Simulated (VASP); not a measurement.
Set up this calculation in VASP 6.6.1, as the native input.

* Task: single point
* Functional: BLYP
* Dispersion: D3(BJ)
* Potentials or basis: VASP PAW PBE potentials, release 64 (Ta_pv, C)
* Cutoff: 600 eV
* k mesh: 10 × 10 × 10
* Occupations: fermi-dirac, width 0.05 eV
* Spin: no spin polarisation
* Dipole correction: no
* Further INCAR settings: ALGO = Normal; EDIFF = 1e-06; NBANDS = 14

The structure of TaC lies in POSCAR:

```
TaC
1.0
    0.0000000000      2.2239437710      2.2239437710
    2.2239437710      0.0000000000      2.2239437710
    2.2239437710      2.2239437710      0.0000000000
Ta C
1 1
Direct
    0.0000000000      0.0000000000      0.0000000000
    0.5000000000      0.5000000000      0.5000000000
```

The input as run:

INCAR

```
  AGGAC = 1.0
  AGGAX = 1.0
  ALDAC = 0.0
  ALDAX = 1.0
  ALGO = Normal
  EDIFF = 1E-6
  ENCUT = 600
  GGA = B5
  GGA_COMPAT = False
  ISIF = 2
  ISMEAR = -1
  IVDW = 12
  LASPH = True
  LCHARG = False
  LREAL = False
  LWAVE = False
  NBANDS = 14
  NELM = 120
  PREC = Accurate
  SIGMA = 0.05
  VDW_A1 = 0.4298
  VDW_A2 = 4.2359
  VDW_S6 = 1.0
  VDW_S8 = 2.6996
```

KPOINTS

```
k-points
0
Gamma
  10 10 10
```

Potentials or basis: VASP PAW PBE potentials, release 64 (Ta_pv, C).

Run with:

```sh
$ cat potpaw_PBE.64/Ta_pv/POTCAR potpaw_PBE.64/C/POTCAR > POTCAR
$ mpirun -np 1 vasp_std > vasp.out
```

Results of the run:

The pressure is 2.0 GPa and the band gap on the k mesh is zero (an odd number of electrons rules out a gap without spin polarisation). The dispersion energy per atom is -1.086 eV.

Caveat: the dispersion term is far too large for a dense solid, which distorts pressure and volume; the PAW data sets were made with another functional, which shifts forces and pressure a little; spin-orbit coupling is left out, which moves the levels of the heavy elements; an odd number of electrons without spin polarisation forces a metal; a magnetic or distorted state may lie lower.

It took 40 s on 1 thread of Intel Xeon 8259CL, with other jobs on the host, peak memory 0.15 GiB.
